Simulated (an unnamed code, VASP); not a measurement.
# In3GaSbN in VASP and in the unnamed code

```xyz
6
Lattice="4.4765 0.0000 0.0000 -2.2382 3.8767 0.0000 0.0000 0.0000 8.4285" Properties=species:S:1:pos:R:3 pbc="T T T"
In    2.2382    1.2922    2.1758
In    2.2382    1.2922    6.2526
In    2.2382    1.2922    0.0000
Ga    2.2382    1.2922    4.2142
Sb    0.0000    0.0000    0.0000
N     0.0000    2.5845    0.0000
```

Alike in both runs: task relaxation of cell and atoms; functional PBE; k mesh 6 × 6 × 2; occupations gaussian, width 0.1 eV; no spin polarisation.

|  | VASP | unnamed code |
| --- | --- | --- |
| version | VASP 6.6.1 | unnamed code |
| potentials or method | VASP PAW PBE potentials, release 64 (In_d, Ga_d, Sb, N), cutoff 600 eV | scalar-relativistic, plane waves, PAW |
| valence electrons in the cell | 62 | 72 |

```tsv
	VASP	unnamed code	unnamed code less VASP
gap on the k mesh at the Fermi level, each at its own relaxed structure (eV)	none	none	-
relaxed volume (Å³/atom)	36.49	36.93	+0.443
relaxed cell length with the largest relative difference (Å)	11.330	11.434	+0.1047
```

A gap of «none» marks a metal or a gap that the smearing closes. VASP's potentials hold 62 valence electrons a cell and the unnamed code's 72, so a difference there can come from the potentials and not from the codes.

The k mesh is coarse, so the values compare programs but aren't converged. Neither program's run includes spin-orbit coupling. Noted on VASP's run: the volume moved by over 15 %.

Run times:

- unnamed code: 151 s of wall time on 1 thread of an Intel Xeon at 2.7 GHz, started by `dft run input.yaml --threads 1 --pin off --max-ram 2560MiB --backend cpu --events-out ev --progress --plain --runs-dir out`.

Each run was timed once on a host shared with other jobs, which can slow it. The unnamed code's time covers its whole relaxation, of 13 steps. The unnamed code was a development build.
